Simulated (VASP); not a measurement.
A run of VASP 6.6.1:

Contents of INCAR:

```
ALGO     = Normal         # electronic algorithm
EDIFF    = 1E-6           # SCF threshold, eV
ENCUT    = 500            # plane-wave cutoff, eV
GGA_COMPAT= False        
ISIF     = 2              # what is computed and relaxed
ISMEAR   = -1             # smearing method
LASPH    = True           # aspherical terms in the spheres
LCHARG   = False          # write CHGCAR
LREAL    = False          # projectors in reciprocal space
LWAVE    = False          # write WAVECAR
NBANDS   = 23             # bands
NELM     = 120            # most SCF steps
PREC     = Accurate       # precision mode
SIGMA    = 0.15           # smearing width, eV
```

File KPOINTS:

```
k-points
0
Gamma
  12 12 12
```

Contents of POSCAR:

```
SiGe2
1.0
    0.0000000000      3.0410000000      3.0410000000
    3.0410000000      0.0000000000      3.0410000000
    3.0410000000      3.0410000000      0.0000000000
Si Ge
1 2
Direct
    0.0000000000      0.0000000000      0.0000000000
    0.2500000000      0.2500000000      0.2500000000
    0.7500000000      0.7500000000      0.7500000000
```

Potentials or basis: VASP PAW LDA potentials, release 64 (Si, Ge_d).

The run is started by

```console
$ cat potpaw_LDA.64/Si/POTCAR potpaw_LDA.64/Ge_d/POTCAR > POTCAR
$ mpirun -np 1 vasp_std > vasp.out
```

Hardware: 1 thread of Intel Xeon 8481C, on a shared host.

Problem. How long does it take, and how much memory?

Solution. Wall time 38 s on 1 thread of Intel Xeon 8481C (shared host), peak memory 0.2 GiB. Counts: scf iterations 11, k points 72.
